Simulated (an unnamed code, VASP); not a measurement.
# Ta4Ti: VASP beside the unnamed code

```
Ti Ta
1.0
     4.65151    0.00000    0.00000
     0.00000    4.65151    0.00000
     0.00000    0.00000    4.65151
Ti Ta
1 4
Direct
  0.50000 0.50000 0.50000
  0.00000 0.00000 0.00000
  0.50000 0.50000 0.00000
  0.50000 0.00000 0.50000
  0.00000 0.50000 0.50000
```

Change from the starting cell: species swapped into the Ni4N type (Pm-3m, No. 221).

Alike in both runs: functional PBE; k mesh 8 × 8 × 8; occupations gaussian, width 0.1 eV; no spin polarisation.

The unnamed code relaxed the structure, and its values are those at the end. VASP's run is a single point on that final structure, the one shown.

|  | VASP | unnamed code |
| --- | --- | --- |
| version | VASP 6.6.1 | unnamed code |
| potentials or method | VASP PAW PBE potentials, release 64 (Ti_sv, Ta_pv) | scalar-relativistic, plane waves, PAW |
| plane-wave cutoff (eV) | 520 | 420 |
| valence electrons in the cell | 56 | 64 |

```csv
,VASP,unnamed code,unnamed code less VASP
gap on the k mesh at the Fermi level (eV),none,none,-
pressure (GPa),0.2,0.0,-0.21
```

A gap of «none» marks a metal or a gap that the smearing closes. VASP's potentials hold 56 valence electrons a cell and the unnamed code's 64, so a difference there can come from the potentials and not from the codes.

Spin-orbit coupling is off throughout.

Time and hardware:

|  | VASP | unnamed code |
| --- | --- | --- |
| wall time | not given | 59 s |
| run on | 1 core | 1 thread |
| processor | Intel Xeon 8259CL | AMD EPYC (Zen 3) |
| launch command | `mpirun -np 1 vasp_std > vasp.out` | `dft run input.yaml --threads 1 --pin off --max-ram 2560MiB --backend cpu --events-out ev --progress --plain --runs-dir out` |

Each time is that of a single run on a host shared with other jobs, which can slow it. The unnamed code's time covers its whole relaxation, of 4 steps. The unnamed code was a development build. These times show the scale of the cost.
